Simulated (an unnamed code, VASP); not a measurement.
## One calculation of LaAsRuO, two programs

The input INCAR:

```
SYSTEM = LaAsRuO
  PREC = Accurate
  ENCUT = 600
  EDIFF = 1E-6
  ISMEAR = 0
  SIGMA = 0.1
  LREAL = .False.
  LASPH = .True.
  NELM = 60
  ALGO = Normal
  ISIF = 3
  LWAVE = .False.
  LCHARG = .False.
  GGA = PS
  IBRION = 2
  NSW = 70
  EDIFFG = -0.005
```

KPOINTS

```
regular mesh
0
Gamma
  8 8 4
  0 0 0
```

The input POSCAR:

```
LaAsRuO
1.0
    4.1414199425      0.0000000000      0.0000000000
    0.0000000000      4.1414199425      0.0000000000
    0.0000000000      0.0000000000      8.5881253615
La As Ru O
2 2 2 2
Direct
    0.5000000000      0.0000000000      0.1394829490
    0.0000000000      0.5000000000      0.8605170510
    0.5000000000      0.0000000000      0.6508561182
    0.0000000000      0.5000000000      0.3491438818
    0.0000000000      0.0000000000      0.5000000000
    0.5000000000      0.5000000000      0.5000000000
    0.0000000000      0.0000000000      0.0000000000
    0.5000000000      0.5000000000      0.0000000000
```

Input for the unnamed code:

```yaml
crystal:
  lattice:
    - [4.1414199425, 0.0, 0.0]
    - [0.0, 4.1414199425, 0.0]
    - [0.0, 0.0, 8.5881253615]
  atoms:
    - { symbol: La, position: [0.5, 0.0, 0.139482949] }
    - { symbol: La, position: [0.0, 0.5, 0.860517051] }
    - { symbol: As, position: [0.5, 0.0, 0.6508561182] }
    - { symbol: As, position: [0.0, 0.5, 0.3491438818] }
    - { symbol: Ru, position: [0.0, 0.0, 0.5] }
    - { symbol: Ru, position: [0.5, 0.5, 0.5] }
    - { symbol: O, position: [0.0, 0.0, 0.0] }
    - { symbol: O, position: [0.5, 0.5, 0.0] }
basis:
  ecutwfc: 420
kpoints:
  mp_grid: { grid: [8, 8, 4] }
hamiltonian:
  xc: pbesol
scf:
  occupations: { method: gaussian, width: 0.1 }
output:
  forces: true
  stress: true
  eigenvalues: true
  write_density: true
  write_potential: true
  elf: true
  volumetric_format: npy
relax:
  adjacent_minimum: "off"
  f_tol: 0.005
  max_steps: 50
  cell: { stress_tol: 0.05 }
```

Alike in both runs: task relaxation of cell and atoms; functional PBEsol; k mesh 8 × 8 × 4; occupations gaussian, width 0.1 eV; no spin polarisation.

```csv
,VASP,unnamed code
version,VASP 6.6.1,unnamed code
potentials or method,"VASP PAW PBE potentials, release 64 (La, As, Ru_pv, O)","scalar-relativistic, plane waves, PAW"
plane-wave cutoff (eV),600,420
valence electrons in the cell,72,96
```

VASP gave:

```
gap on the k mesh at the Fermi level, each at its own relaxed structure (eV)  : none
relaxed volume (Å³/atom)                                                      : 17.62
relaxed length of the cell vector where the two differ most in proportion (Å) : 8.433
```

**Question.** Which values does the unnamed code return?

**Answer.** gap on the k mesh at the Fermi level, each at its own relaxed structure (eV): none; relaxed volume (Å³/atom): 17.63; relaxed length of the cell vector where the two differ most in proportion (Å): 8.437.

VASP's potentials were made for PBE, not for PBEsol. A gap of «none» marks a metal or a gap that the smearing closes. VASP's potentials hold 72 valence electrons a cell and the unnamed code's 96, so a difference there can come from the potentials and not from the codes.

Neither program's run includes spin-orbit coupling.

Run times:

- unnamed code: 222 s of wall time on 2 threads of an Intel Xeon at 2.7 GHz, started by `dft run input.yaml --threads 2 --pin off --max-ram 5120MiB --backend cpu --events-out ev --progress --plain --runs-dir out`.

Each time is that of a single run on a host shared with other jobs, which can slow it. The unnamed code's time covers its whole relaxation, of 10 steps. The unnamed code was a development build.
